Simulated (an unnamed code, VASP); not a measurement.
# Ni in VASP and in the unnamed code

```xyz
4
Lattice="2.4183 0.0000 0.0000 -1.2091 2.0943 0.0000 0.0000 0.0000 7.9286" Properties=species:S:1:pos:R:3 pbc="T T T"
Ni    0.0000    0.0000    7.9286
Ni    0.0000    0.0000    3.9643
Ni    0.0000    1.3962    1.9822
Ni    1.2091    0.6981    5.9465
```

Alike in both runs: functional LDA; k mesh 14 × 14 × 4; occupations fermi-dirac, width 0.05 eV; collinear spin.

The unnamed code relaxed the structure, and its values are those at the end. VASP's run is a single point on that final structure, the one shown.

|  | VASP | unnamed code |
| --- | --- | --- |
| version | VASP 6.6.1 | unnamed code |
| potentials or method | VASP PAW LDA potentials, release 64 (Ni) | plane waves (420 eV) with PAW, scalar-relativistic |
| plane-wave cutoff (eV) | 520 | 420 |
| valence electrons in the cell | 40 | 72 |

|  | VASP | unnamed code | unnamed code less VASP |
| --- | --- | --- | --- |
| pressure (GPa) | -0.9 | 0.0 | +0.89 |
| net moment per atom (μB) | 0.00 | 0.56 | +0.561 |
| size of the moment on the site where the two differ most (μB) | 0.00 | 0.60 | +0.595 |

The net moments are unlike, so the other rows may belong to different states. The unnamed code warns that its potentials were made for another functional, while VASP's fit it. LDA's correlation is that of Perdew and Zunger in VASP and of Perdew and Wang (1992) in the unnamed code. Site moments also hang on the region over which each program counts them. VASP's potentials hold 40 valence electrons a cell and the unnamed code's 72, so a difference there can come from the potentials and not from the codes. The unnamed code's warnings: seeded moment not kept.
